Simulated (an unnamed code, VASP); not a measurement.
TiO2 in VASP and in the unnamed code

```xyz
6
Lattice="2.6404 -2.6404 -0.0197 2.6404 2.6404 -0.0197 -2.6046 0.0000 4.8027" Properties=species:S:1:pos:R:3 pbc="T T T"
Ti    1.9892    1.9803    1.1810
Ti    0.6870   -1.9803    3.5824
O    -0.6375   -0.6600    3.0172
O     3.3137    0.6600    1.7462
O     2.0114   -0.6600    4.1475
O     0.6648    0.6600    0.6158
```

Alike in both runs: task single point; functional PBE; k mesh 6 × 6 × 6; occupations gaussian, width 0.05 eV; no spin polarisation; Hubbard terms Ti d U = 4.0 eV.

|  | VASP | unnamed code |
| --- | --- | --- |
| version | VASP 6.6.1 | unnamed code |
| potentials or method | VASP PAW PBE potentials, release 64 (Ti_sv, O) | scalar-relativistic, plane waves, PAW |
| plane-wave cutoff (eV) | 520 | 520 |
| valence electrons in the cell | 48 | 48 |

The unnamed code gave:

* gap on the k mesh at the Fermi level (eV): 2.93
* least direct gap on the mesh (eV): 3.16
* rms of the force components (eV/Å): 2.012

Question: Which values does VASP return?

Answer: gap on the k mesh at the Fermi level (eV): 2.89; least direct gap on the mesh (eV): 3.15; rms of the force components (eV/Å): 2.154.

The programs project onto different local orbitals, so the same U acts differently, and such runs can settle in different states. Atom by atom the forces differ by 0.142 eV/Å (rms over components).

Run times:

- unnamed code: 7.6 s of wall time on 4 threads of an Arm Neoverse N1, started by `dft run input.yaml --threads 4 --pin off --max-ram 8192MiB --backend cpu --events-out ev --progress --plain --runs-dir out`.

Each time is that of a single run on a shared host, so it is rough. A time includes anything else that the run computed. The unnamed code was a development build. These times show the scale of the cost.
